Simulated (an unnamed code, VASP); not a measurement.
**Two plane-wave programs on AlO2**

The input INCAR:

```
SYSTEM = AlO2
  PREC = Accurate
  ENCUT = 600
  EDIFF = 1E-6
  ISMEAR = 0
  SIGMA = 0.1
  LREAL = .False.
  LASPH = .True.
  NELM = 150
  ALGO = Normal
  ISIF = 3
  LWAVE = .False.
  LCHARG = .False.
  ISPIN = 2
  MAGMOM = 0 0 0.44 0.44 0.44 0.44
  LORBIT = 11
  GGA = PE
  IBRION = 2
  NSW = 90
  EDIFFG = -0.04
```

Contents of KPOINTS:

```
Automatic mesh
0
Gamma
  4 4 4
  0 0 0
```

File POSCAR:

```
AlO2
1.0
    3.8598590059      0.0000000000      0.0000000000
    0.0000000000      3.8598590059      0.0000000000
    0.0000000000      0.0000000000      3.8598590059
Al O
2 4
Direct
    0.0000000000      0.0000000000      0.0000000000
    0.5000000000      0.5000000000      0.5000000000
    0.2500000000      0.2500000000      0.2500000000
    0.2500000000      0.7500000000      0.7500000000
    0.7500000000      0.7500000000      0.2500000000
    0.7500000000      0.2500000000      0.7500000000
```

Input for the unnamed code:

```yaml
crystal:
  lattice:
    - [3.8598590059, 0.0, 0.0]
    - [0.0, 3.8598590059, 0.0]
    - [0.0, 0.0, 3.8598590059]
  atoms:
    - { symbol: Al, position: [0.0, 0.0, 0.0] }
    - { symbol: Al, position: [0.5, 0.5, 0.5] }
    - { symbol: O, position: [0.25, 0.25, 0.25], spin: 0.44 }
    - { symbol: O, position: [0.25, 0.75, 0.75], spin: 0.44 }
    - { symbol: O, position: [0.75, 0.75, 0.25], spin: 0.44 }
    - { symbol: O, position: [0.75, 0.25, 0.75], spin: 0.44 }
basis:
  ecutwfc: 420
kpoints:
  mp_grid: { grid: [4, 4, 4] }
hamiltonian:
  xc: pbe
scf:
  occupations: { method: gaussian, width: 0.1 }
  lower_state_search: "off"
output:
  forces: true
  stress: true
  eigenvalues: true
  populations: true
magnetization:
  spin_polarized: true
relax:
  adjacent_minimum: "off"
  f_tol: 0.04
  max_steps: 70
  cell: { stress_tol: 0.4 }
```

Alike in both runs: task relaxation of cell and atoms; functional PBE; k mesh 4 × 4 × 4; occupations gaussian, width 0.1 eV; collinear spin.

```csv
,VASP,unnamed code
version,VASP 6.6.1,unnamed code
potentials or method,"VASP PAW PBE potentials, release 64 (Al, O), cutoff 600 eV","scalar-relativistic, plane waves, PAW"
valence electrons in the cell,30,30
```

|  | VASP | unnamed code | unnamed code less VASP |
| --- | --- | --- | --- |
| gap on the k mesh at the Fermi level, each at its own relaxed structure (eV) | none | none | - |
| net moment per atom (μB) | 0.33 | 0.33 | 0.000 |
| relaxed volume (Å³/atom) | 11.35 | 11.32 | -0.034 |
| relaxed cell length with the largest relative difference (Å) | 4.084 | 4.080 | -0.0040 |

A gap of «none» marks a metal or a gap that the smearing closes.

The k mesh is coarse, so the values compare programs but aren't converged. Noted on VASP's run: the volume moved by over 15 %.

Run times:

- unnamed code: 7.9 s of wall time on 1 thread of an Intel Xeon 6975P-C (Granite Rapids), started by `dft run input.yaml --threads 1 --pin off --max-ram 2560MiB --backend cpu --events-out ev --progress --plain --runs-dir out`.

Each time is that of a single run on a shared host, so it is rough. The unnamed code's time covers its whole relaxation, of 7 steps. The unnamed code was a development build.
